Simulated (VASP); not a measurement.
# Ni in VASP: a series of runs

Runs on Ni. Level: LDA. Tasks: electric field gradients.

Program: VASP 6.6.1. These are calculated values, not measurements. Logs are shortened: lines on timing, memory, paths and dates and some standing lists are left out, and cuts for length are marked.

## (1) The cell of the first run

The structure is trigonal, space group R-3m (No. 166). Conventional cell: a = 2.538 Å, b = 2.538 Å, c = 5.941 Å, α = 90.00°, β = 90.00°, γ = 120.00°. Within 3.3 Å of Ni (site symmetry -3m) lie 12 Ni at 2.46 to 2.54 Å.

## (2) Electric field gradients, LDA, collinear spin, ferromagnetic start (equal xy, yz and zx shear strains of -3 %)

INCAR

```
ALGO = Normal
EDIFF = 1E-8
ENCUT = 520
GGA_COMPAT = F
ISIF = 2
ISMEAR = -1
ISPIN = 2
LASPH = T
LCHARG = F
LEFG = T
LMAXMIX = 4
LORBIT = 11
LREAL = F
LWAVE = F
MAGMOM = 1.5
NBANDS = 15
NELM = 200
PREC = Accurate
SIGMA = 0.05
```

KPOINTS

```
k-points
0
Gamma
  20 20 20
```

POSCAR

```
Ni
1.0
   -0.0530385000      1.7414307500      1.7414307500
    1.7414307500     -0.0530385000      1.7414307500
    1.7414307500      1.7414307500     -0.0530385000
Ni
1
Direct
    0.0000000000      0.0000000000      0.0000000000
```

Potentials or basis: VASP PAW LDA potentials, release 64 (Ni).

Command:

```sh
$ cat potpaw_LDA.64/Ni/POTCAR > POTCAR
$ mpirun -np 1 vasp_std > vasp.out
```

OUTCAR:

```text
EDIFF = 1E-8
   ENCUT = 520
   ISIF = 2
   ISMEAR = -1
   ISPIN = 2
   LASPH = T
   LORBIT = 11
   LREAL = F
   NELM = 200
   PREC = Accurate

 ion  position               nearest neighbor table
   1  0.000  0.000  0.000-

  LATTYP: Found a trigonal (rhomboedric) cell.
 ALAT       =     2.4633260435
 COS(alpha) =     0.4693254694

  Lattice vectors:

 A1 = (  -0.0530385000,   1.7414307500,   1.7414307500)
 A2 = (   1.7414307500,  -0.0530385000,   1.7414307500)
 A3 = (   1.7414307500,   1.7414307500,  -0.0530385000)

Analysis of symmetry for initial positions (statically):
=====================================================================
 Subroutine PRICEL returns:
 Original cell was already a primitive cell.

 Routine SETGRP: Setting up the symmetry group for a
 trigonal (rhombohedral) supercell.

 Subroutine GETGRP returns: Found 12 space group operations
 (whereof 12 operations were pure point group operations)
 out of a pool of 12 trial point group operations.

The static configuration has the point symmetry D_3d.

Analysis of symmetry for dynamics (positions and initial velocities):
=====================================================================
 Subroutine PRICEL returns:
 Original cell was already a primitive cell.

 Routine SETGRP: Setting up the symmetry group for a
 trigonal (rhombohedral) supercell.

 Subroutine GETGRP returns: Found 12 space group operations
 (whereof 12 operations were pure point group operations)
 out of a pool of 12 trial point group operations.

The dynamic configuration has the point symmetry D_3d.

Analysis of structural, dynamic, and magnetic symmetry:
=====================================================================
 Subroutine PRICEL returns:
 Original cell was already a primitive cell.

 Routine SETGRP: Setting up the symmetry group for a
 trigonal (rhombohedral) supercell.

 Subroutine GETGRP returns: Found 12 space group operations
 (whereof 12 operations were pure point group operations)
 out of a pool of 12 trial point group operations.

[... 579 lines left out ...]
     10      35.1468      0.00000
     11      36.8642      0.00000
     12      38.6204      0.00000
     13      42.4770      0.00000
     14      48.6663      0.00000
     15      51.5649      0.00000

 [... further k-points ...]

 spin component 2

 k-point     1 :       0.0000    0.0000    0.0000
  band No.  band energies     occupation
      1      -0.0247      1.00000
      2       7.0021      1.00000
      3       7.0021      1.00000
      4       7.3216      1.00000
      5       8.2187      0.99999
      6       8.2187      0.99999
      7      32.2750      0.00000
      8      35.4273      0.00000
      9      35.4273      0.00000
     10      37.8720      0.00000
     11      38.5660      0.00000
     12      38.5660      0.00000
     13      40.1368      0.00000
     14      42.6107      0.00000
[... 403 lines left out ...]
      4       7.3702      1.00000
      5       8.6390      0.96531
      6       8.8891      0.15763
      7      17.8695      0.00000
      8      30.2649      0.00000
      9      32.9147      0.00000
     10      35.2660      0.00000
     11      36.9761      0.00000
     12      38.7173      0.00000
     13      42.5950      0.00000
     14      48.8096      0.00000
     15      51.6916      0.00000

 [... further k-points ...]

------------------------ aborting loop because EDIFF is reached ----------------------------------------

  FORCE on cell =-STRESS in cart. coord.  units (eV):
  Direction    XX          YY          ZZ          XY          YZ          ZX
  --------------------------------------------------------------------------------------
  -------------------------------------------------------------------------------------
  Total       -1.2921819     -1.2921819     -1.2921819      0.2244890      0.2244890      0.2244890
  in kB     -187.4521752   -187.4521752   -187.4521752     32.5658178     32.5658178     32.5658178
  external PRESSURE =    -187.4521752 kB  Pullay stress =       0.0000000 kB

 VOLUME and BASIS-vectors are now :
 -----------------------------------------------------------------------------
  energy-cutoff  :      520.00
  volume of cell :       11.04
      direct lattice vectors                 reciprocal lattice vectors
    -0.053038500  1.741430750  1.741430750    -0.274325147  0.282942691  0.282942691
     1.741430750 -0.053038500  1.741430750     0.282942691 -0.274325147  0.282942691
     1.741430750  1.741430750 -0.053038500     0.282942691  0.282942691 -0.274325147

 POSITION                                       TOTAL-FORCE (eV/Angst)
 -----------------------------------------------------------------------------------
      0.00000      0.00000      0.00000        -0.000000     -0.000000     -0.000000
 -----------------------------------------------------------------------------------
    total drift:                                0.000000     -0.000000      0.000000

  FREE ENERGIE OF THE ION-ELECTRON SYSTEM (eV)
  ---------------------------------------------------
  free  energy   TOTEN  =        -6.5091550703 eV

  energy  without entropy=       -6.4935873559  energy(sigma->0) =       -6.50137121

 Electric field gradients (V/A^2)
---------------------------------------------------------------------
 ion       V_xx      V_yy      V_zz      V_xy      V_xz      V_yz
---------------------------------------------------------------------
   1      -0.000    -0.000     0.000     0.581     0.581     0.581
---------------------------------------------------------------------

 Electric field gradients after diagonalization (V/A^2)
 (convention: |V_zz| > |V_xx| > |V_yy|)
----------------------------------------------------------------------
 ion       V_xx      V_yy      V_zz     asymmetry (V_yy - V_xx)/ V_zz
----------------------------------------------------------------------
   1      -0.581    -0.581     1.161       0.000
----------------------------------------------------------------------

           NMR quadrupolar parameters

 Cq : quadrupolar parameter    Cq=e*Q*V_zz/h
 eta: asymmetry parameters     (V_yy - V_xx)/ V_zz
 Q  : nuclear electric quadrupole moment in mb (millibarn)
----------------------------------------------------------------------
 ion       Cq(MHz)       eta       Q (mb)
----------------------------------------------------------------------
   1       0.003       0.000       1.000
----------------------------------------------------------------------

 total charge

# of ion       s       p       d       tot
------------------------------------------
    1        0.494   0.483   8.320   9.297

 magnetization (x)

# of ion       s       p       d       tot
------------------------------------------
    1       -0.005  -0.018   0.637   0.614
```

stdout:

```text
POSCAR found type information on POSCAR Ni
 POSCAR found :  1 types and       1 ions
 scaLAPACK will be used
 LDA part: xc-table for (Slater(with rela. corr.)+CA(PZ))
 , standard interpolation
 POSCAR, INCAR and KPOINTS ok, starting setup
 FFT: planning ... GRIDC
 FFT: planning ... GRID_SOFT
 FFT: planning ... GRID
 WAVECAR not read
 entering main loop
ion   1
```

Wall time 5.9 min (1 thread of Oxide Virtual Turin-like, shared host); peak memory 0.25 GiB.

What came out:

```yaml
Free_energy: -6.5092 eV
Pressure: -18.7 GPa
Net_moment: 0.61 μB per cell
Site_moments: Ni +0.61 μB
Largest_electric_field_gradient_by_atom: Ni +1.2 V/Å²
Valence_electrons_inside_the_program's_atomic_spheres: Ni 9.30
```

Electric field gradients, principal values (V/Å²):
| atom | least | middle | greatest (by size) |
| --- | --- | --- | --- |
| 1 Ni | -0.581 | -0.581 | 1.161 |

Caveat: the cell differs from its parent crystal (equal xy, yz and zx shear strains of -3 %); the cell stands under tension; without QUAD_EFG the Cq values of the log hold for a quadrupole moment of 1 mb, not for the nuclei.

## (3) Electric field gradients, LDA, collinear spin, ferromagnetic start (equal xx and yy strain of +2 %)

INCAR

```
SYSTEM = Ni
ALGO     = Normal         ! electronic algorithm
EDIFF    = 1E-8           ! SCF threshold, eV
ENCUT    = 520            ! plane-wave cutoff, eV
GGA_COMPAT= .False.      
ISIF     = 2              ! what is computed and relaxed
ISMEAR   = -1             ! smearing method
ISPIN    = 2              ! spin polarisation
LASPH    = .True.         ! aspherical terms in the spheres
LCHARG   = .False.        ! write CHGCAR
LEFG     = .True.       
LMAXMIX  = 4              ! l up to which the mixer works
LORBIT   = 11             ! projections on sites
LREAL    = .False.        ! projectors in reciprocal space
LWAVE    = .False.        ! write WAVECAR
MAGMOM   = 1.5            ! initial moments
NBANDS   = 15             ! bands
NELM     = 200            ! most SCF steps
PREC     = Accurate       ! precision mode
SIGMA    = 0.05           ! smearing width, eV
```

KPOINTS

```
k-points
0
Gamma
  20 20 20
  0 0 0
```

POSCAR

```
Ni
1.0
    0.0000000000      1.8033090000      1.7679500000
    1.8033090000      0.0000000000      1.7679500000
    1.8033090000      1.8033090000      0.0000000000
Ni
1
Direct
    0.0000000000      0.0000000000      0.0000000000
```

Potentials or basis: VASP PAW LDA potentials, release 64 (Ni).

Command:

```sh
$ cat potpaw_LDA.64/Ni/POTCAR > POTCAR
$ mpirun -np 1 vasp_std > vasp.out
```

OUTCAR:

```text
SYSTEM = Ni
   EDIFF = 1E-8
   ENCUT = 520
   ISIF = 2
   ISMEAR = -1
   ISPIN = 2
   LASPH = .True.
   LORBIT = 11
   LREAL = .False.
   NELM = 200
   PREC = Accurate

 ion  position               nearest neighbor table
   1  0.000  0.000  0.000-

  LATTYP: Found a body centered tetragonal cell.
 ALAT       =     2.5502640449
 C/A-ratio  =     1.3864838847

  Lattice vectors:

 A1 = (   0.0000000000,  -1.8033090000,  -1.7679500000)
 A2 = (   0.0000000000,   1.8033090000,  -1.7679500000)
 A3 = (   1.8033090000,   0.0000000000,   1.7679500000)

Analysis of symmetry for initial positions (statically):
=====================================================================
 Subroutine PRICEL returns:
 Original cell was already a primitive cell.

 Routine SETGRP: Setting up the symmetry group for a
 body centered tetragonal supercell.

 Subroutine GETGRP returns: Found 16 space group operations
[... 1073 lines left out ...]
     1.803309000  0.000000000  1.767950000     0.277268067 -0.277268067  0.282813428
     1.803309000  1.803309000  0.000000000     0.277268067  0.277268067 -0.282813428

 POSITION                                       TOTAL-FORCE (eV/Angst)
 -----------------------------------------------------------------------------------
      0.00000      0.00000      0.00000         0.000000     -0.000000      0.000000
 -----------------------------------------------------------------------------------
    total drift:                               -0.000000     -0.000000     -0.000000

  FREE ENERGIE OF THE ION-ELECTRON SYSTEM (eV)
  ---------------------------------------------------
  free  energy   TOTEN  =        -6.4561328569 eV

  energy  without entropy=       -6.4398920945  energy(sigma->0) =       -6.44801248

 Electric field gradients (V/A^2)
---------------------------------------------------------------------
 ion       V_xx      V_yy      V_zz      V_xy      V_xz      V_yz
---------------------------------------------------------------------
   1       0.666     0.666    -1.332     0.001    -0.002    -0.002
---------------------------------------------------------------------

 Electric field gradients after diagonalization (V/A^2)
 (convention: |V_zz| > |V_xx| > |V_yy|)
----------------------------------------------------------------------
 ion       V_xx      V_yy      V_zz     asymmetry (V_yy - V_xx)/ V_zz
----------------------------------------------------------------------
   1       0.667     0.666    -1.332       0.001
----------------------------------------------------------------------

           NMR quadrupolar parameters

 Cq : quadrupolar parameter    Cq=e*Q*V_zz/h
 eta: asymmetry parameters     (V_yy - V_xx)/ V_zz
 Q  : nuclear electric quadrupole moment in mb (millibarn)
----------------------------------------------------------------------
 ion       Cq(MHz)       eta       Q (mb)
----------------------------------------------------------------------
   1      -0.003       0.001       1.000
----------------------------------------------------------------------

 total charge

# of ion       s       p       d       tot
------------------------------------------
    1        0.477   0.449   8.303   9.229

 magnetization (x)

# of ion       s       p       d       tot
------------------------------------------
    1       -0.005  -0.018   0.649   0.626
```

stdout:

```text
POSCAR found type information on POSCAR Ni
 POSCAR found :  1 types and       1 ions
 scaLAPACK will be used
 LDA part: xc-table for (Slater(with rela. corr.)+CA(PZ))
 , standard interpolation
 POSCAR, INCAR and KPOINTS ok, starting setup
 FFT: planning ... GRIDC
 FFT: planning ... GRID_SOFT
 FFT: planning ... GRID
 WAVECAR not read
 entering main loop
ion   1
```

Wall time 5.2 min (1 thread of Oxide Virtual Turin-like, shared host); peak memory 0.22 GiB.

What came out:

```yaml
Free_energy: -6.4561 eV
Pressure: -24.6 GPa
Net_moment: 0.62 μB per cell
Site_moments: Ni +0.63 μB
Largest_electric_field_gradient_by_atom: Ni -1.3 V/Å²
Valence_electrons_inside_the_program's_atomic_spheres: Ni 9.23
```

Electric field gradients, principal values (V/Å²):
```csv
atom,least,middle,greatest (by size)
1 Ni,0.666,0.667,-1.332
```

Caveat: the cell differs from its parent crystal (equal xx and yy strain of +2 %); the cell stands under tension; without QUAD_EFG the Cq values of the log hold for a quadrupole moment of 1 mb, not for the nuclei.
